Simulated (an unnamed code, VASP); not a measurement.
# One calculation of Bi2Te3, two programs

```
Bi Te
1.0
     2.19669    1.26826    9.66044
    -2.19669    1.26826    9.66044
     0.00000   -2.53651    9.66044
Bi Te
2 3
Direct
  0.80855 0.80855 0.80855
  0.40145 0.40145 0.40145
  0.60500 0.60500 0.60500
  0.20425 0.20425 0.20425
  0.00575 0.00575 0.00575
```

Alike in both runs: functional PBEsol; k mesh 9 × 9 × 9; occupations gaussian, width 0.1 eV; no spin polarisation.

The unnamed code relaxed the structure, and its values are those at the end. VASP's run is a single point on that final structure, the one shown.

```csv
,VASP,unnamed code
version,VASP 6.6.1,unnamed code
potentials or method,"VASP PAW PBE potentials, release 64 (Bi_d, Te)","scalar-relativistic, plane waves, PAW"
plane-wave cutoff (eV),520,420
valence electrons in the cell,48,78
```

```tsv
	VASP	unnamed code	unnamed code less VASP
gap on the k mesh at the Fermi level (eV)	none	none	-
pressure (GPa)	0.0	0.0	-0.01
rms of the force components (eV/Å)	0.003	0.001	-0.0020
```

VASP's potentials were made for PBE, not for PBEsol. A gap of «none» marks a metal or a gap that the smearing closes. With one functional, cell and mesh, what is left measures potentials, basis and numerics. VASP's potentials hold 48 valence electrons a cell and the unnamed code's 78, so a difference there can come from the potentials and not from the codes.

Spin-orbit coupling is off throughout.

How long it took:

- unnamed code: 49 s of wall time on 8 threads of an Arm Neoverse V2, started by `dft run input.yaml --threads 8 --pin off --max-ram 15360MiB --backend cpu --events-out ev --progress --plain --runs-dir out`.

Each run was timed once on a shared host, so it is rough. The unnamed code's time covers its whole relaxation, of 6 steps. The unnamed code was a development build.
